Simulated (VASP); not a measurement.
Here is a VASP 6.6.1 calculation.

File INCAR:

```
SYSTEM = Si2Bi
ALGO     = Fast           ! electronic algorithm
EDIFF    = 1E-7           ! SCF threshold, eV
ENCUT    = 520            ! plane-wave cutoff, eV
GGA      = PE             ! functional
ISIF     = 2              ! what is computed and relaxed
ISMEAR   = 0              ! smearing method
LASPH    = .TRUE.         ! aspherical terms in the spheres
LCHARG   = .FALSE.        ! write CHGCAR
LREAL    = .FALSE.        ! projectors in reciprocal space
LWAVE    = .FALSE.        ! write WAVECAR
NBANDS   = 32             ! bands
NELM     = 60             ! most SCF steps
PREC     = Accurate       ! precision mode
SIGMA    = 0.1            ! smearing width, eV
```

The input KPOINTS:

```
k-points
0
G
  4 4 4
  0 0 0
```

The input POSCAR:

```
Si2Bi
1.0
    5.5027608598     -2.4255432394      0.0000000000
    5.5027608598      2.4255432394      0.0000000000
    0.0000000000      0.0000000000      4.8621861598
Si Bi
4 2
Direct
    0.4785983218      0.9755006953      0.7500000000
    0.0244993047      0.5214016782      0.7500000000
    0.9755006953      0.4785983218      0.2500000000
    0.5214016782      0.0244993047      0.2500000000
    0.7512587713      0.2487412287      0.7500000000
    0.2487412287      0.7512587713      0.2500000000
```

Potentials or basis: VASP PAW PBE potentials, release 64 (Si, Bi_d).

Launch:

```sh
$ cat potpaw_PBE.64/Si/POTCAR potpaw_PBE.64/Bi_d/POTCAR > POTCAR
$ mpirun -np 1 vasp_std > vasp.out
```

(1) Predict the pressure.

(2) Estimate the largest force.

## Answers

(1) -0.1 GPa.

(2) 0.016 eV/Å.

The PBE single point behind this (6 atoms in its input) needed 3.3 min on one MPI rank of virtual AMD Turin. The host was shared with other jobs.
